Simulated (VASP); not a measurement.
# GaAs (F-43m) in VASP: vibrations by perturbation theory with PBE

Aim: the vibrations by perturbation theory of GaAs with PBE.

Program: VASP 6.6.1. These are calculated values, not measurements. Logs are shortened: lines on timing, memory, paths and dates and some standing lists are left out, and cuts for length are marked.

## 1. The cell of the first run

The structure is cubic, space group F-43m (No. 216). Conventional cell: a = 5.750 Å, b = 5.750 Å, c = 5.750 Å, α = 90.00°, β = 90.00°, γ = 90.00°. Ga (site symmetry -43m) has 4 As at 2.49 Å within 3.3 Å. Within 3.3 Å of As (site symmetry -43m) lie 4 Ga at 2.49 Å.

## 2. Vibrations by perturbation theory, PBE

Input file INCAR:

```
SYSTEM = GaAs
PREC = Accurate ; ENCUT = 500
EDIFF = 1E-8 ; ISMEAR = 0
SIGMA = 0.01 ; LREAL = .False.
LASPH = .True. ; NELM = 120
ALGO = Normal ; ISIF = 2
LWAVE = .False. ; LCHARG = .False.
GGA = PE ; NBANDS = 16
IBRION = 8 ; NSW = 1
GGA_COMPAT = .False.
```

Input file KPOINTS:

```
Automatic mesh
0
Gamma
  8 8 8
  0 0 0
```

Input file POSCAR:

```
GaAs
1.0
    0.0000000000      2.8750000000      2.8750000000
    2.8750000000      0.0000000000      2.8750000000
    2.8750000000      2.8750000000      0.0000000000
Ga As
1 1
Direct
    0.0000000000      0.0000000000      0.0000000000
    0.2500000000      0.2500000000      0.2500000000
```

Potentials or basis: VASP PAW PBE potentials, release 64 (Ga_d, As).

Run with:

```bash
> cat potpaw_PBE.64/Ga_d/POTCAR potpaw_PBE.64/As/POTCAR > POTCAR
> mpirun -np 1 vasp_std > vasp.out
```

OUTCAR:

```text
SYSTEM = GaAs
   PREC = Accurate
   ENCUT = 500
   EDIFF = 1E-8
   ISMEAR = 0
   LREAL = .False.
   LASPH = .True.
   NELM = 120
   ISIF = 2
   GGA = PE
   IBRION = 8
   NSW = 1

 ion  position               nearest neighbor table
   1  0.000  0.000  0.000-   2 2.49   2 2.49   2 2.49   2 2.49
   2  0.250  0.250  0.250-   1 2.49   1 2.49   1 2.49   1 2.49

  LATTYP: Found a face centered cubic cell.
 ALAT       =     5.7500000000

  Lattice vectors:

 A1 = (   0.0000000000,   2.8750000000,   2.8750000000)
 A2 = (   2.8750000000,   0.0000000000,   2.8750000000)
 A3 = (   2.8750000000,   2.8750000000,   0.0000000000)

Analysis of symmetry for initial positions (statically):
=====================================================================
 Subroutine PRICEL returns:
 Original cell was already a primitive cell.

 Routine SETGRP: Setting up the symmetry group for a
 face centered cubic supercell.

 Subroutine GETGRP returns: Found 24 space group operations
 (whereof 24 operations were pure point group operations)
 out of a pool of 48 trial point group operations.

The static configuration has the point symmetry T_d .

Analysis of symmetry for dynamics (positions and initial velocities):
=====================================================================
 Subroutine PRICEL returns:
 Original cell was already a primitive cell.

 Routine SETGRP: Setting up the symmetry group for a
 face centered cubic supercell.

 Subroutine GETGRP returns: Found 24 space group operations
 (whereof 24 operations were pure point group operations)
 out of a pool of 48 trial point group operations.

The dynamic configuration has the point symmetry T_d .

 Subroutine INISYM returns: Found 24 space group operations
 (whereof 24 operations are pure point group operations),
 and found     1 'primitive' translations

----------------------------------------------------------------------------------------

                                     Primitive cell

  volume of cell :      47.5273

  direct lattice vectors                    reciprocal lattice vectors
     0.000000000  2.875000000  2.875000000    -0.173913043  0.173913043  0.173913043
     2.875000000  0.000000000  2.875000000     0.173913043 -0.173913043  0.173913043
     2.875000000  2.875000000  0.000000000     0.173913043  0.173913043 -0.173913043

  length of vectors
     4.065863992  4.065863992  4.065863992     0.301226227  0.301226227  0.301226227

  position of ions in fractional coordinates (direct lattice)
     0.000000000  0.000000000  0.000000000
     0.250000000  0.250000000  0.250000000

  ion indices of the primitive-cell ions
   primitive index   ion index
                 1           1
                 2           2

----------------------------------------------------------------------------------------

 KPOINTS: Automatic mesh

Automatic generation of k-mesh.
 Grid dimensions read from file:
 generate k-points for:    8    8    8

 Generating k-lattice:

  Cartesian coordinates                     Fractional coordinates (reciprocal lattice)
    -0.021739130  0.021739130  0.021739130     0.125000000  0.000000000  0.000000000
     0.021739130 -0.021739130  0.021739130     0.000000000  0.125000000  0.000000000
     0.021739130  0.021739130 -0.021739130     0.000000000  0.000000000  0.125000000

  Length of vectors
     0.037653278  0.037653278  0.037653278

  Shift w.r.t. Gamma in fractional coordinates (k-lattice)
     0.000000000  0.000000000  0.000000000

[... 73 lines left out ...]
  Thomas-Fermi vector in A             =   2.320667
   LORBIT       =      0    0 simple, 1 ext, 2 COOP (PROOUT), +10 PAW based schemes
   GGA     = PE    functional components
   LHFCALC =     F    Hartree Fock is set to
   AEXX    =    0.0000 exact exchange contribution
   IVDW    =     0    specifies the selected vdW correction
   LEPSILON=     F    determine dielectric tensor
   LRPA    =     F    only Hartree local field effects (RPA)
 non-spin polarized calculation
 Gauss-broadening in eV      SIGMA  =   0.01
  energy-cutoff  :      500.00
  volume of cell :       47.53
 maximum number of plane-waves:      1243
 NGX is ok and might be reduce to    30

--------------------------------------- Ionic step        1  -------------------------------------------

 number of electron      17.9999988 magnetization

 Free energy of the ion-electron system (eV)
  ---------------------------------------------------
  ext. energy  EPLUGINS =         0.00000000
  ---------------------------------------------------
  free energy    TOTEN  =        -8.27117365 eV

  energy without entropy =       -8.27117365  energy(sigma->0) =       -8.27117365

 E-fermi :   3.5127     XC(G=0):  -9.3610

 val. band max:        3.4701871748   @ k =   0.0000   0.0000   0.0000
 cond. band min:       3.6151145844   @ k =   0.0000   0.0000   0.0000
 fundamental gap:      0.1449274097
 Fermi energy:         3.5126573363

 k-point     1 :       0.0000    0.0000    0.0000
  band No.  band energies     occupation
      1     -11.2562      2.00000
      2     -11.2562      2.00000
      3     -11.2562      2.00000
      4     -11.1888      2.00000
      5     -11.1888      2.00000
      6      -8.9033      2.00000
[... 433 lines left out ...]
      3     -11.2290      2.00000
      4     -11.1922      2.00000
      5     -11.1857      2.00000
      6      -6.9770      2.00000
[... 8 lines left out ...]
     15      14.9084      0.00000
     16      15.3125      0.00000

 [... further k-points ...]

------------------------ aborting loop because EDIFF is reached ----------------------------------------

  FORCE on cell =-STRESS in cart. coord.  units (eV):
  Direction    XX          YY          ZZ          XY          YZ          ZX
  --------------------------------------------------------------------------------------
  -------------------------------------------------------------------------------------
  Total       -0.0035217     -0.0035217     -0.0035217      0.0000000      0.0000000      0.0000000
  in kB       -0.1187186     -0.1187186     -0.1187186      0.0000000      0.0000000      0.0000000
  external PRESSURE =      -0.1187186 kB  Pullay stress =       0.0000000 kB

 VOLUME and BASIS-vectors are now :
 -----------------------------------------------------------------------------
  energy-cutoff  :      500.00
  volume of cell :       47.53
      direct lattice vectors                 reciprocal lattice vectors
     0.000000000  2.875000000  2.875000000    -0.173913043  0.173913043  0.173913043
     2.875000000  0.000000000  2.875000000     0.173913043 -0.173913043  0.173913043
     2.875000000  2.875000000  0.000000000     0.173913043  0.173913043 -0.173913043

 POSITION                                       TOTAL-FORCE (eV/Angst)
 -----------------------------------------------------------------------------------
      0.00000      0.00000      0.00000        -0.000000      0.000000      0.000000
      1.43750      1.43750      1.43750         0.000000     -0.000000     -0.000000
 -----------------------------------------------------------------------------------
    total drift:                                0.000000      0.000000      0.000000

  FREE ENERGIE OF THE ION-ELECTRON SYSTEM (eV)
  ---------------------------------------------------
  free  energy   TOTEN  =        -8.2711736470 eV

  energy  without entropy=       -8.2711736470  energy(sigma->0) =       -8.27117365

[... ionic steps 2 to 3 ...]

--------------------------------------- Ionic step        4  -------------------------------------------

------------------------ aborting loop because EDIFF is reached ----------------------------------------

[... ionic steps 5 to 6 ...]

--------------------------------------- Ionic step        7  -------------------------------------------

 Free energy of the ion-electron system (eV)
  ---------------------------------------------------
  ---------------------------------------------------
  free energy    TOTEN  =        -0.04379838 eV

  energy without entropy =       -0.04379838

------------------------ aborting loop because EDIFF is reached ----------------------------------------

 INTERNAL STRAIN TENSOR  FOR ION    2  DIRECTION 1   (eV/Angst):
 -----------------------------------------------------------------------------
     0.01319  0.00000  0.00000
     0.00000 -0.00451 -5.84567
     0.00000 -5.84567 -0.00451

 INTERNAL STRAIN TENSOR FOR ION    2 for displacements in x,y,z  (eV/Angst):
          X           Y           Z          XY          YZ          ZX
  --------------------------------------------------------------------------------
  x     0.00000    -0.00000    -0.00000     0.00000    -5.84567     0.00000
  y     0.00000     0.00000     0.00000     0.00000     0.00000    -5.84567
  z    -0.00000    -0.00000     0.00000    -5.84567     0.00000     0.00000

 SECOND DERIVATIVES (NOT SYMMETRIZED)
 ------------------------------------
               1X          1Y          1Z          2X          2Y          2Z
  1X    -8.415593    0.000000    0.000000    8.415593   -0.000000   -0.000000
  1Y     0.000000   -8.415593    0.000000   -0.000000    8.415593   -0.000000
  1Z     0.000000    0.000000   -8.415593   -0.000000   -0.000000    8.415593
  2X     8.459673    0.000000    0.000000   -8.459673    0.000000    0.000000
  2Y     0.000000    8.459673    0.000000    0.000000   -8.459673    0.000000
  2Z     0.000000    0.000000    8.459673    0.000000    0.000000   -8.459673

 Eigenvectors and eigenvalues of the dynamical matrix
 ----------------------------------------------------

   1 f  =    7.556141 THz    47.476631 2PiTHz  252.045717 cm-1    31.249672 meV
             X         Y         Z           dx          dy          dz
      0.000000  0.000000  0.000000    -0.718796   -0.000000   -0.000000
      1.437500  1.437500  1.437500     0.695222    0.000000    0.000000
[... 21 lines left out ...]
   6 f/i=    0.009863 THz     0.061974 2PiTHz    0.329008 cm-1     0.040792 meV
             X         Y         Z           dx          dy          dz
      0.000000  0.000000  0.000000    -0.000000   -0.359947   -0.594786
      1.437500  1.437500  1.437500     0.000000   -0.372153   -0.614955

--------------------------------------------------------------------------------------------------------

 ELASTIC MODULI CONTR FROM IONIC RELAXATION (kBar)
 Direction    XX          YY          ZZ          XY          YZ          ZX
 --------------------------------------------------------------------------------
 XX          -0.0000     -0.0000      0.0000     -0.0000      0.0000      0.0000
 YY          -0.0000     -0.0000     -0.0000     -0.0000     -0.0000      0.0000
 ZZ           0.0000     -0.0000     -0.0000      0.0000     -0.0000      0.0000
 XY          -0.0000     -0.0000      0.0000   -134.6533      0.0000     -0.0000
 YZ           0.0000     -0.0000     -0.0000      0.0000   -134.6533      0.0000
 ZX           0.0000      0.0000      0.0000     -0.0000      0.0000   -134.6533
 --------------------------------------------------------------------------------
```

It took 5.2 min on 1 thread of Intel Xeon 8481C, shared host; peak memory 0.31 GiB.

What came out:

```yaml
Highest_phonon_frequency_at_Γ_LO-TO_splitting_left_out: 252 cm⁻¹
```

Phonon frequencies in cm⁻¹ (negative: imaginary):
```tsv
q point	frequencies
(0.000, 0.000, 0.000)	0 0 0 252 252 252
```
